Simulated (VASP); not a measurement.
Input of a VASP 6.6.1 run:

INCAR

```
SYSTEM = Pb3Se
ALGO = Normal
EDIFF = 1E-7
EDIFFG = -0.01
ENCUT = 500
GGA = PE
GGA_COMPAT = .False.
IBRION = 2
ISIF = 3
ISMEAR = 0
LASPH = .True.
LCHARG = .False.
LREAL = .False.
LWAVE = .False.
NELM = 120
NELMIN = 4
NSW = 100
PREC = Accurate
SIGMA = 0.1
```

File KPOINTS:

```
k-points
0
Gamma
  8 8 8
  0 0 0
```

The input POSCAR:

```
Pb3Se
1.0
    5.8194759576      0.0000000000      0.0000000000
    0.0000000000      5.8194759576      0.0000000000
    0.0000000000      0.0000000000      5.8194759576
Pb Se
3 1
Direct
    0.5000000000      0.0000000000      0.0000000000
    0.0000000000      0.5000000000      0.0000000000
    0.0000000000      0.0000000000      0.5000000000
    0.0000000000      0.0000000000      0.0000000000
```

Potentials or basis: VASP PAW PBE potentials, release 64 (Pb_d, Se).

Command:

```console
$ cat potpaw_PBE.64/Pb_d/POTCAR potpaw_PBE.64/Se/POTCAR > POTCAR
$ mpirun -np 1 vasp_std > vasp.out
```

Q: Predict the band gap on the k mesh.

A: Zero (bands 24 and 25 overlap by 2.17 eV).

Final structure:
```
Pb Se
1.0
     5.81948    0.00000    0.00000
     0.00000    5.81948    0.00000
     0.00000    0.00000    5.81948
Pb Se
3 1
Cartesian
  2.9097 0.0000 0.0000
  0.0000 2.9097 0.0000
  0.0000 0.0000 2.9097
  0.0000 0.0000 0.0000
```

Caveat: the relaxation stopped at its first step, so nothing moved; spin-orbit coupling is left out, which moves the levels of the heavy elements.

The PBE cell relaxation behind this (4 atoms in its input) needed 2.9 min of wall time on one MPI rank of virtual AMD Turin. The host was shared, so the time is rough.
